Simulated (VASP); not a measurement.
# TaTe (P1) in VASP: further runs

Aim: see how the results for TaTe move with the level of theory and the settings. Levels: PBEsol+U, PBE. Tasks: single point.

Everything below comes from runs of VASP 6.6.1. Logs are shortened: lines on timing, memory, paths and dates and some standing lists are left out, and cuts for length are marked.

## Step 1: The cell of the first run

The typed cell holds 2 atoms: a = 3.617 Å, b = 3.617 Å, c = 3.617 Å, α = 90.00°, β = 90.00°, γ = 90.00°.

## Step 2: Single point, PBEsol+U

INCAR reads:

```
SYSTEM = TaTe
ALGO = Normal
EDIFF = 1E-6
ENCUT = 500
GGA = PS
GGA_COMPAT = .FALSE.
ISIF = 2
ISMEAR = 1
LASPH = .TRUE.
LCHARG = .FALSE.
LDAU = .TRUE.
LDAUJ = 0 0
LDAUL = 2 -1
LDAUPRINT = 1
LDAUTYPE = 2
LDAUU = 8 0
LMAXMIX = 4
LREAL = .FALSE.
LWAVE = .FALSE.
NBANDS = 16
NELM = 200
PREC = Accurate
SIGMA = 0.01
```

KPOINTS reads:

```
k-points
0
G
  5 5 5
  0 0 0
```

POSCAR reads:

```
TaTe
1.0
    3.6169455900      0.0000000000      0.0000000000
    0.0000000000      3.6169455900      0.0000000000
    0.0000000000      0.0000000000      3.6169455900
Ta Te
1 1
Direct
   -0.0055980000      0.0032170000     -0.0009000000
    0.5081290000      0.5077520000      0.4998350000
```

Potentials or basis: VASP PAW PBE potentials, release 64 (Ta_pv, Te).

On the command line:

```bash
cat potpaw_PBE.64/Ta_pv/POTCAR potpaw_PBE.64/Te/POTCAR > POTCAR
mpirun -np 1 vasp_std > vasp.out
```

OUTCAR:

```text
SYSTEM = TaTe
   EDIFF = 1E-6
   ENCUT = 500
   GGA = PS
   ISIF = 2
   ISMEAR = 1
   LASPH = .TRUE.
   LREAL = .FALSE.
   NELM = 200
   PREC = Accurate

 ion  position               nearest neighbor table
   1  0.994  0.003  0.999-   2 3.09   2 3.10   2 3.11   2 3.12   2 3.15   2 3.15   2 3.17   2 3.17

   2  0.508  0.508  0.500-   1 3.09   1 3.10   1 3.11   1 3.12   1 3.15   1 3.15   1 3.17   1 3.17

  LATTYP: Found a simple cubic cell.
 ALAT       =     3.6169455900

  Lattice vectors:

 A1 = (   3.6169455900,   0.0000000000,   0.0000000000)
 A2 = (   0.0000000000,   3.6169455900,   0.0000000000)
 A3 = (   0.0000000000,   0.0000000000,   3.6169455900)

Analysis of symmetry for initial positions (statically):
=====================================================================
 Subroutine PRICEL returns:
 Original cell was already a primitive cell.

 Routine SETGRP: Setting up the symmetry group for a
 simple cubic supercell.

 Subroutine GETGRP returns: Found  1 space group operations
 (whereof  1 operations were pure point group operations)
 out of a pool of 48 trial point group operations.

The static configuration has the point symmetry C_1 .

Analysis of symmetry for dynamics (positions and initial velocities):
=====================================================================
 Subroutine PRICEL returns:
 Original cell was already a primitive cell.

 Routine SETGRP: Setting up the symmetry group for a
 simple cubic supercell.

 Subroutine GETGRP returns: Found  1 space group operations
 (whereof  1 operations were pure point group operations)
 out of a pool of 48 trial point group operations.

The dynamic configuration has the point symmetry C_1 .

 Subroutine INISYM returns: Found  1 space group operations
 (whereof  1 operations are pure point group operations),
 and found     1 'primitive' translations

----------------------------------------------------------------------------------------

                                     Primitive cell

  volume of cell :      47.3180

  direct lattice vectors                    reciprocal lattice vectors
[... 144 lines left out ...]
  0.1193  0.0002  0.0030  0.0001  0.0024
  0.0002  0.1339  0.0000  0.0099  0.0002
  0.0030  0.0000  0.2630  0.0001  0.0017
  0.0001  0.0099  0.0001  0.1260 -0.0001
  0.0024  0.0002  0.0017 -0.0001  0.2683

 occupancies and eigenvectors

  o =  0.1191  v =  0.8981 -0.2557 -0.0185  0.3570 -0.0135  0.0000  0.0000  0.0000  0.0000  0.0000      0.0000  0.0000  0.0000  0.0000  0.0000  0.0000  0.0000  0.0000  0.0000  0.0000
  o =  0.1191  v =  0.0000  0.0000  0.0000  0.0000  0.0000  0.8981 -0.2557 -0.0185  0.3570 -0.0135      0.0000  0.0000  0.0000  0.0000  0.0000  0.0000  0.0000  0.0000  0.0000  0.0000
  o =  0.1192  v =  0.4388  0.5003 -0.0086 -0.7463 -0.0081  0.0000  0.0000  0.0000  0.0000  0.0000      0.0000  0.0000  0.0000  0.0000  0.0000  0.0000  0.0000  0.0000  0.0000  0.0000
  o =  0.1192  v =  0.0000  0.0000  0.0000  0.0000  0.0000  0.4388  0.5003 -0.0086 -0.7463 -0.0081      0.0000  0.0000  0.0000  0.0000  0.0000  0.0000  0.0000  0.0000  0.0000  0.0000
  o =  0.1406  v =  0.0122  0.8272 -0.0006  0.5617 -0.0008  0.0000  0.0000  0.0000  0.0000  0.0000      0.0000  0.0000  0.0000  0.0000  0.0000  0.0000  0.0000  0.0000  0.0000  0.0000
  o =  0.1406  v =  0.0000  0.0000  0.0000  0.0000  0.0000  0.0122  0.8272 -0.0006  0.5617 -0.0008      0.0000  0.0000  0.0000  0.0000  0.0000  0.0000  0.0000  0.0000  0.0000  0.0000
  o =  0.2625  v =  0.0150 -0.0003  0.9572  0.0007 -0.2892  0.0000  0.0000  0.0000  0.0000  0.0000      0.0000  0.0000  0.0000  0.0000  0.0000  0.0000  0.0000  0.0000  0.0000  0.0000
  o =  0.2625  v =  0.0000  0.0000  0.0000  0.0000  0.0000  0.0150 -0.0003  0.9572  0.0007 -0.2892      0.0000  0.0000  0.0000  0.0000  0.0000  0.0000  0.0000  0.0000  0.0000  0.0000
  o =  0.2689  v =  0.0000  0.0000  0.0000  0.0000  0.0000 -0.0209 -0.0012 -0.2888  0.0006 -0.9572      0.0000  0.0000  0.0000  0.0000  0.0000  0.0000  0.0000  0.0000  0.0000  0.0000
  o =  0.2689  v = -0.0209 -0.0012 -0.2888  0.0006 -0.9572  0.0000  0.0000  0.0000  0.0000  0.0000      0.0000  0.0000  0.0000  0.0000  0.0000  0.0000  0.0000  0.0000  0.0000  0.0000

 number of electron      17.0000002 magnetization

 Free energy of the ion-electron system (eV)
  ---------------------------------------------------
  ext. energy  EPLUGINS =         0.00000000
  ---------------------------------------------------
  free energy    TOTEN  =        -8.77908237 eV

  energy without entropy =       -8.77908870  energy(sigma->0) =       -8.77908448

 E-fermi :   8.4260     XC(G=0): -11.2456

 val. band max:        8.4245404411   @ k =   0.4000   0.2000   0.4000
 cond. band min:       8.4406165418   @ k =   0.2000   0.4000   0.4000
 fundamental gap:      0.0160761007
 Fermi energy:         8.4260058665

 k-point     1 :       0.0000    0.0000    0.0000
  band No.  band energies     occupation
      1     -29.3567      2.00000
      2     -29.3291      2.00000
      3     -29.3205      2.00000
      4      -5.8082      2.00000
      5       5.7416      2.00000
      6       5.7985      2.00000
[... 433 lines left out ...]
      3     -29.3219      2.00000
      4      -4.2868      2.00000
      5       1.0836      2.00000
      6       4.3087      2.00000
[... 8 lines left out ...]
     15      15.1196      0.00000
     16      15.5628      0.00000

 [... further k-points ...]

------------------------ aborting loop because EDIFF is reached ----------------------------------------

  FORCE on cell =-STRESS in cart. coord.  units (eV):
  Direction    XX          YY          ZZ          XY          YZ          ZX
  --------------------------------------------------------------------------------------
  -------------------------------------------------------------------------------------
  Total       -3.7963558     -3.7088924     -3.5656133      0.1685602      0.0052335      0.0073911
  in kB     -128.5439265   -125.5824319   -120.7310271      5.7074178      0.1772044      0.2502628
  external PRESSURE =    -124.9524618 kB  Pullay stress =       0.0000000 kB

 VOLUME and BASIS-vectors are now :
 -----------------------------------------------------------------------------
  energy-cutoff  :      500.00
  volume of cell :       47.32
      direct lattice vectors                 reciprocal lattice vectors
     3.616945590  0.000000000  0.000000000     0.276476374  0.000000000  0.000000000
     0.000000000  3.616945590  0.000000000     0.000000000  0.276476374  0.000000000
     0.000000000  0.000000000  3.616945590     0.000000000  0.000000000  0.276476374

 POSITION                                       TOTAL-FORCE (eV/Angst)
 -----------------------------------------------------------------------------------
      3.59670      0.01164      3.61369         0.093993      0.020821      0.006110
      1.83787      1.83651      1.80788        -0.093993     -0.020821     -0.006110
 -----------------------------------------------------------------------------------
    total drift:                                0.000061     -0.000095      0.000071

  FREE ENERGIE OF THE ION-ELECTRON SYSTEM (eV)
  ---------------------------------------------------
  free  energy   TOTEN  =        -8.7790823732 eV

  energy  without entropy=       -8.7790887034  energy(sigma->0) =       -8.77908448
```

stdout:

```text
POSCAR found type information on POSCAR TaTe
 POSCAR found :  2 types and       2 ions
 scaLAPACK will be used
 -----------------------------------------------------------------------------
|                                                                             |
|                                                                             |
|     You enforced a specific xc type in the INCAR file but a different       |
|     I HOPE YOU KNOW WHAT YOU ARE DOING!                                     |
|                                                                             |
 -----------------------------------------------------------------------------

 LDA part: xc-table for (Slater+PW92), standard interpolation
 POSCAR, INCAR and KPOINTS ok, starting setup
 FFT: planning ... GRIDC
 FFT: planning ... GRID_SOFT
 FFT: planning ... GRID
 WAVECAR not read
 entering main loop
```

It took 22 s on 1 thread of Intel Xeon 6975P-C (Granite Rapids), shared host; peak memory 0.19 GiB.

What came out:

```
Free energy   : -8.7791 eV
Pressure      : -12.5 GPa
Largest force : 0.096 eV/Å
```

Forces on the atoms (eV/Å):
```
Ta   0.094  0.021  0.006
Te  -0.094 -0.021 -0.006
```

Levels at points of the mesh, in eV from the Fermi level:
```tsv
k point	band 6	band 7	band 8	band 9	band 10	band 11
(0.00, 0.00, 0.00)	-2.63	-2.06	-2.05	-2.00	-0.50	1.51
```

Eigenvalues of the final occupation matrices:
| site | spin | trace | eigenvalues |
| --- | --- | --- | --- |
| site 1 d | 1 | 0.91 | 0.12 0.12 0.14 0.26 0.27 |
| site 1 d | 2 | 0.91 | 0.12 0.12 0.14 0.26 0.27 |

Caveat: the PAW data sets were made with another functional, which shifts forces and pressure a little; spin-orbit coupling is left out, which moves the levels of the heavy elements; U without spin polarisation on a metal has little footing; the U is typed as a test and isn't derived for this compound.

## Step 3: Single point, PBEsol+U

INCAR reads:

```
PREC = Accurate ; ENCUT = 500
EDIFF = 1E-6 ; ISMEAR = 1
SIGMA = 0.005 ; LREAL = False
LASPH = True ; NELM = 200
ALGO = Normal ; ISIF = 2
LWAVE = False ; LCHARG = True
LMAXMIX = 4 ; LDAU = True
LDAUTYPE = 2 ; LDAUL = 2 -1
LDAUU = 8 0 ; LDAUJ = 0 0
LDAUPRINT = 1 ; GGA = PS
LELF = True ; LVHAR = True
NBANDS = 16 ; GGA_COMPAT = False
```

KPOINTS reads:

```
regular mesh
0
Gamma
  5 5 5
```

POSCAR is that of step 2.

Potentials or basis: VASP PAW PBE potentials, release 64 (Ta_pv, Te).

On the command line:

```bash
cat potpaw_PBE.64/Ta_pv/POTCAR potpaw_PBE.64/Te/POTCAR > POTCAR
mpirun -np 1 vasp_std > vasp.out
```

OUTCAR:

```text
PREC = Accurate
   ENCUT = 500
   EDIFF = 1E-6
   ISMEAR = 1
   LREAL = False
   LASPH = True
   NELM = 200
   ISIF = 2
   GGA = PS

 ion  position               nearest neighbor table
   1  0.994  0.003  0.999-   2 3.09   2 3.10   2 3.11   2 3.12   2 3.15   2 3.15   2 3.17   2 3.17

   2  0.508  0.508  0.500-   1 3.09   1 3.10   1 3.11   1 3.12   1 3.15   1 3.15   1 3.17   1 3.17

  LATTYP: Found a simple cubic cell.
 ALAT       =     3.6169455900

  Lattice vectors:

 A1 = (   3.6169455900,   0.0000000000,   0.0000000000)
 A2 = (   0.0000000000,   3.6169455900,   0.0000000000)
 A3 = (   0.0000000000,   0.0000000000,   3.6169455900)

Analysis of symmetry for initial positions (statically):
=====================================================================
 Subroutine PRICEL returns:
 Original cell was already a primitive cell.

 Routine SETGRP: Setting up the symmetry group for a
 simple cubic supercell.

 Subroutine GETGRP returns: Found  1 space group operations
 (whereof  1 operations were pure point group operations)
 out of a pool of 48 trial point group operations.

The static configuration has the point symmetry C_1 .

Analysis of symmetry for dynamics (positions and initial velocities):
=====================================================================
 Subroutine PRICEL returns:
 Original cell was already a primitive cell.

 Routine SETGRP: Setting up the symmetry group for a
 simple cubic supercell.

 Subroutine GETGRP returns: Found  1 space group operations
 (whereof  1 operations were pure point group operations)
[... 171 lines left out ...]
  o =  0.1404  v = -0.0088  0.8509  0.0226  0.5247  0.0114  0.0000  0.0000  0.0000  0.0000  0.0000      0.0000  0.0000  0.0000  0.0000  0.0000  0.0000  0.0000  0.0000  0.0000  0.0000
  o =  0.1404  v =  0.0000  0.0000  0.0000  0.0000  0.0000 -0.0088  0.8509  0.0226  0.5247  0.0114      0.0000  0.0000  0.0000  0.0000  0.0000  0.0000  0.0000  0.0000  0.0000  0.0000
  o =  0.2631  v = -0.0101  0.0156 -0.9353  0.0072  0.3532  0.0000  0.0000  0.0000  0.0000  0.0000      0.0000  0.0000  0.0000  0.0000  0.0000  0.0000  0.0000  0.0000  0.0000  0.0000
  o =  0.2631  v =  0.0000  0.0000  0.0000  0.0000  0.0000 -0.0101  0.0156 -0.9353  0.0072  0.3532      0.0000  0.0000  0.0000  0.0000  0.0000  0.0000  0.0000  0.0000  0.0000  0.0000
  o =  0.2682  v =  0.0000  0.0000  0.0000  0.0000  0.0000  0.0209 -0.0183  0.3526 -0.0054  0.9353      0.0000  0.0000  0.0000  0.0000  0.0000  0.0000  0.0000  0.0000  0.0000  0.0000
  o =  0.2682  v =  0.0209 -0.0183  0.3526 -0.0054  0.9353  0.0000  0.0000  0.0000  0.0000  0.0000      0.0000  0.0000  0.0000  0.0000  0.0000  0.0000  0.0000  0.0000  0.0000  0.0000

 number of electron      17.0000002 magnetization

 Free energy of the ion-electron system (eV)
  ---------------------------------------------------
  ext. energy  EPLUGINS =         0.00000000
  ---------------------------------------------------
  free energy    TOTEN  =        -8.77918735 eV

  energy without entropy =       -8.77918840  energy(sigma->0) =       -8.77918770

 E-fermi :   8.4322     XC(G=0): -11.2457

 val. band max:        8.4193378890   @ k =   0.4000  -0.4000   0.2000
 cond. band min:       8.4333534701   @ k =   0.4000   0.2000   0.4000
 fundamental gap:      0.0140155811
 Fermi energy:         8.4322196245

 k-point     1 :       0.0000    0.0000    0.0000
  band No.  band energies     occupation
      1     -29.3602      2.00000
      2     -29.3294      2.00000
      3     -29.3221      2.00000
      4      -5.8080      2.00000
      5       5.7425      2.00000
      6       5.7973      2.00000
[... 433 lines left out ...]
      3     -29.3221      2.00000
      4      -4.2867      2.00000
      5       1.0844      2.00000
      6       4.3079      2.00000
[... 8 lines left out ...]
     15      15.1191      0.00000
     16      15.5630      0.00000

 [... further k-points ...]

------------------------ aborting loop because EDIFF is reached ----------------------------------------

  FORCE on cell =-STRESS in cart. coord.  units (eV):
  Direction    XX          YY          ZZ          XY          YZ          ZX
  --------------------------------------------------------------------------------------
  -------------------------------------------------------------------------------------
  Total       -3.7815383     -3.6890402     -3.5664441      0.1725288      0.0234185      0.0146098
  in kB     -128.0422086   -124.9102407   -120.7591585      5.8417934      0.7929475      0.4946839
  external PRESSURE =    -124.5705360 kB  Pullay stress =       0.0000000 kB

 VOLUME and BASIS-vectors are now :
 -----------------------------------------------------------------------------
  energy-cutoff  :      500.00
  volume of cell :       47.32
      direct lattice vectors                 reciprocal lattice vectors
     3.616945590  0.000000000  0.000000000     0.276476374  0.000000000  0.000000000
     0.000000000  3.616945590  0.000000000     0.000000000  0.276476374  0.000000000
     0.000000000  0.000000000  3.616945590     0.000000000  0.000000000  0.276476374

 POSITION                                       TOTAL-FORCE (eV/Angst)
 -----------------------------------------------------------------------------------
      3.59670      0.01164      3.61369         0.093753      0.021205      0.003105
      1.83787      1.83651      1.80788        -0.093753     -0.021205     -0.003105
 -----------------------------------------------------------------------------------
    total drift:                                0.000105     -0.000140     -0.000184

  FREE ENERGIE OF THE ION-ELECTRON SYSTEM (eV)
  ---------------------------------------------------
  free  energy   TOTEN  =        -8.7791873519 eV

  energy  without entropy=       -8.7791884041  energy(sigma->0) =       -8.77918770
```

It took 22 s on 1 thread of Intel Xeon 6975P-C (Granite Rapids), shared host; peak memory 0.18 GiB.

What came out:

- Free energy: -8.7792 eV
- Pressure: -12.5 GPa
- Largest force: 0.096 eV/Å

Forces on the atoms (eV/Å):
```
Ta   0.094  0.021  0.003
Te  -0.094 -0.021 -0.003
```

Stress tensor (GPa, compression positive):
```
-12.80   0.58   0.05
  0.58 -12.49   0.08
  0.05   0.08 -12.08
```

Eigenvalues of the final occupation matrices:
```csv
site,spin,trace,eigenvalues
site 1 d,1,0.91,0.12 0.12 0.14 0.26 0.27
site 1 d,2,0.91,0.12 0.12 0.14 0.26 0.27
```

Caveat: the PAW data sets were made with another functional, which shifts forces and pressure a little; spin-orbit coupling is left out, which moves the levels of the heavy elements; U without spin polarisation on a metal has little footing; the U is typed as a test and isn't derived for this compound.

## Step 4: Single point, PBE

INCAR reads:

```
ALGO     = Normal         # electronic algorithm
EDIFF    = 1E-6           # SCF threshold, eV
ENCUT    = 500            # plane-wave cutoff, eV
GGA      = PE             # functional
GGA_COMPAT= False        
ISIF     = 2              # what is computed and relaxed
ISMEAR   = -1             # smearing method
LASPH    = True           # aspherical terms in the spheres
LCHARG   = False          # write CHGCAR
LREAL    = False          # projectors in reciprocal space
LWAVE    = False          # write WAVECAR
NBANDS   = 16             # bands
NELM     = 120            # most SCF steps
PREC     = Accurate       # precision mode
SIGMA    = 0.05           # smearing width, eV
```

KPOINTS reads:

```
k-points
0
Gamma
  8 8 8
```

POSCAR is that of step 3.

On the command line:

```bash
cat potpaw_PBE.64/Ta_pv/POTCAR potpaw_PBE.64/Te/POTCAR > POTCAR
mpirun -np 1 vasp_std > vasp.out
```

It took 61 s on 1 thread of Intel Xeon 6975P-C (Granite Rapids), shared host; peak memory 0.31 GiB.

It converged, with:

| Quantity | Value |
| --- | --- |
| Free energy | -14.1049 eV |
| Pressure | -16.2 GPa |
| Largest force | 0.017 eV/Å |

Forces in eV/Å, atoms in the order of the input:
```
Ta   0.017  0.005  0.001
Te  -0.017 -0.005 -0.001
```

Stress tensor (GPa, compression positive):
```
-16.19   0.07   0.01
  0.07 -16.23   0.00
  0.01   0.00 -16.23
```

Levels at points of the mesh, in eV from the Fermi level:
| k point | band 7 | band 8 | band 9 | band 10 | band 11 | band 12 |
| --- | --- | --- | --- | --- | --- | --- |
| (0.00, 0.00, 0.00) | -1.55 | -1.54 | -1.49 | 0.48 | 1.06 | 1.06 |
| (0.50, 0.00, 0.00) | -2.61 | -1.55 | 1.22 | 2.03 | 3.85 | 3.91 |
| (0.00, 0.50, 0.00) | -2.60 | -1.55 | 1.23 | 2.03 | 3.71 | 3.92 |
| (0.00, 0.00, 0.50) | -2.60 | -1.55 | 1.23 | 2.03 | 3.70 | 3.89 |
| (0.50, 0.50, 0.00) | -2.96 | -0.31 | -0.20 | 0.16 | 0.75 | 2.35 |
| (0.00, 0.50, 0.50) | -2.96 | -0.21 | -0.20 | 0.02 | 0.79 | 2.35 |
| (0.50, 0.00, 0.50) | -2.96 | -0.30 | -0.20 | 0.14 | 0.75 | 2.35 |
| (0.50, 0.50, 0.50) | -5.70 | 1.33 | 1.33 | 1.34 | 2.45 | 2.45 |

Caveat: spin-orbit coupling is left out, which moves the levels of the heavy elements.

[end of part 1 of 2]
